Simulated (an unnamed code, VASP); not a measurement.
**Ga2SnO4: VASP beside the unnamed code**

File INCAR:

```
ALGO = Normal
EDIFF = 1E-6
EDIFFG = -0.08
ENCUT = 600
GGA = PE
IBRION = 2
ISIF = 3
ISMEAR = 0
LASPH = True
LCHARG = False
LREAL = False
LWAVE = False
NELM = 80
NSW = 36
PREC = Accurate
SIGMA = 0.15
```

KPOINTS

```
k-points
0
Gamma
  3 3 3
```

File POSCAR:

```
Ga2SnO4
1.0
    0.0000000000      3.3261010500      5.6104933700
    2.6826035000      0.0000000000      5.6104933700
    2.6826035000      3.3261010500      0.0000000000
Ga Sn O
2 1 4
Direct
    0.2500000000      0.2500000000      0.2500000000
    0.7500000000      0.7500000000      0.7500000000
    0.0000000000      0.0000000000      0.0000000000
    0.0225457200      0.3110201600      0.6889798400
    0.3110201600      0.0225457200      0.9774542800
    0.6889798400      0.9774542800      0.0225457200
    0.9774542800      0.6889798400      0.3110201600
```

Input for the unnamed code:

```yaml
crystal:
  lattice:
    - [0.0, 3.32610105, 5.61049337]
    - [2.6826035, 0.0, 5.61049337]
    - [2.6826035, 3.32610105, 0.0]
  atoms:
    - { symbol: Ga, position: [0.25, 0.25, 0.25] }
    - { symbol: Ga, position: [0.75, 0.75, 0.75] }
    - { symbol: Sn, position: [0.0, 0.0, 0.0] }
    - { symbol: O, position: [0.02254572, 0.31102016, 0.68897984] }
    - { symbol: O, position: [0.31102016, 0.02254572, 0.97745428] }
    - { symbol: O, position: [0.68897984, 0.97745428, 0.02254572] }
    - { symbol: O, position: [0.97745428, 0.68897984, 0.31102016] }
basis:
  ecutwfc: 420
kpoints:
  mp_grid: { grid: [3, 3, 3] }
hamiltonian:
  xc: pbe
scf:
  occupations: { method: gaussian, width: 0.15 }
  lower_state_search: "off"
output:
  forces: true
  stress: true
  eigenvalues: true
relax:
  adjacent_minimum: "off"
  f_tol: 0.08
  max_steps: 16
  cell: { stress_tol: 0.8 }
```

Alike in both runs: task relaxation of cell and atoms; functional PBE; k mesh 3 × 3 × 3; occupations gaussian, width 0.15 eV; no spin polarisation.

|  | VASP | unnamed code |
| --- | --- | --- |
| version | VASP 6.6.1 | unnamed code |
| potentials or method | VASP PAW PBE potentials, release 64 (Ga_d, Sn_d, O), cutoff 600 eV | scalar-relativistic, plane waves, PAW |
| valence electrons in the cell | 64 | 64 |

|  | VASP | unnamed code | unnamed code less VASP |
| --- | --- | --- | --- |
| gap on the k mesh at the Fermi level, each at its own relaxed structure (eV) | 1.01 | 1.13 | +0.121 |
| relaxed volume (Å³/atom) | 19.63 | 20.56 | +0.933 |
| relaxed cell length with the largest relative difference (Å) | 5.168 | 5.692 | +0.5244 |

One of these differences is far larger than is usual between the two programs; its cause wasn't traced.

The k mesh is coarse, so the values compare programs but aren't converged. Noted on VASP's run: the volume moved by over 15 %.

Cost of the runs:

|  | VASP | unnamed code |
| --- | --- | --- |
| wall time | not given | 30 s |
| run on | 1 core | 1 thread |
| processor | Intel Xeon Platinum 8488C (Sapphire Rapids) | Intel Xeon 6975P-C (Granite Rapids) |
| launch command | `mpirun -np 1 vasp_std > vasp.out` | `dft run input.yaml --threads 1 --pin off --max-ram 2560MiB --backend cpu --events-out ev --progress --plain --runs-dir out` |

Each time is that of a single run on a shared host, so it is rough. The unnamed code's time covers its whole relaxation, of 17 steps. The unnamed code was a development build.
